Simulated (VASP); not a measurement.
The system is Ta.

```
Ta
1.0
    -1.64000    1.64000    1.64000
     1.64000   -1.64000    1.64000
     1.64000    1.64000   -1.64000
Ta
1
Cartesian
  0.0000 0.0000 0.0000
```

* Program: VASP 6.6.1
* Task: relaxation of cell and atoms
* Functional: LDA
* Potentials or basis: VASP PAW LDA potentials, release 64 (Ta_pv)
* Cutoff: 500 eV
* k mesh: 18 × 18 × 18
* Occupations: gaussian, width 0.1 eV
* Spin: no spin polarisation

At the start: pressure -4.5 GPa; volume 17.64 Å³/atom.

**Question.** Where does the relaxation end?

**Answer.** Over 4 steps the energy falls by 5.2 meV/atom and the volume is 17.28 Å³/atom (-2.1 %); space group Im-3m (No. 229, to 0.1 Å) before and after.

Step by step:
| step | energy change (eV) | largest force (eV/Å) | pressure (GPa) | volume (Å³) |
| --- | --- | --- | --- | --- |
| 1 | 0.0000 | 0.0000 | -4.49 | 17.64 |
| 2 | 0.0275 | 0.0000 | 12.60 | 16.41 |
| 3 | -0.0052 | 0.0000 | -0.11 | 17.28 |
| 4 | -0.0052 | 0.0000 | -0.01 | 17.28 |

Final structure:
```
Ta
1.0
    -1.62855    1.62855    1.62855
     1.62855   -1.62855    1.62855
     1.62855    1.62855   -1.62855
Ta
1
Cartesian
  0.0000 3.2571 0.0000
```

Cost: the LDA cell relaxation behind this took 47 s (wall time) on one MPI rank of Intel Xeon 8481C. Launch command: `mpirun -np 1 vasp_std > vasp.out`. The host was shared, so the time is rough.
